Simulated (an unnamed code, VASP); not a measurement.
**One calculation of ZrB2, two programs**

```
Zr B
1.0
     3.17000    0.00000    0.00000
    -1.58500    2.74530    0.00000
     0.00000    0.00000    3.53300
Zr B
1 2
Direct
  0.00000 0.00000 0.00000
  0.66667 0.33333 0.50000
  0.33333 0.66667 0.50000
```

Alike in both runs: functional PBEsol; k mesh 6 × 6 × 4; occupations fermi-dirac, width 0.05 eV; no spin polarisation.

|  | VASP | unnamed code |
| --- | --- | --- |
| version | VASP 6.6.1 | unnamed code |
| potentials or method | VASP PAW PBE potentials, release 64 (Zr_sv, B) | unnamed-code PAW |
| plane-wave cutoff (eV) | 520 | 420 |
| valence electrons in the cell | 18 | 18 |
| task | single point | band structure |

```tsv
	VASP	unnamed code	unnamed code less VASP
gap on the k mesh at the Fermi level (eV)	none	none	-
pressure (GPa)	-3.6	-3.9	-0.31
traceless stress, the component that is largest in VASP (GPa)	-1.90	-1.90	-0.001
```

VASP's potentials were made for PBE, not for PBEsol. A gap of «none» marks a metal or a gap that the smearing closes.

The k mesh is coarse, so the values compare programs but aren't converged.

Time and hardware:

|  | VASP | unnamed code |
| --- | --- | --- |
| wall time | not given | 1.8 s |
| run on | 1 core | 2 threads |
| processor | Intel Xeon 6975P-C (Granite Rapids) | Arm Neoverse V1 |
| launch command | `mpirun -np 1 vasp_std > vasp.out` | `dft run input.yaml --threads 2 --pin off --max-ram 5632MiB --backend cpu --events-out ev --progress --plain --runs-dir out` |

Each run was timed once on a shared host, so it is rough. A run may also have computed things that aren't shown. The unnamed code was a development build.
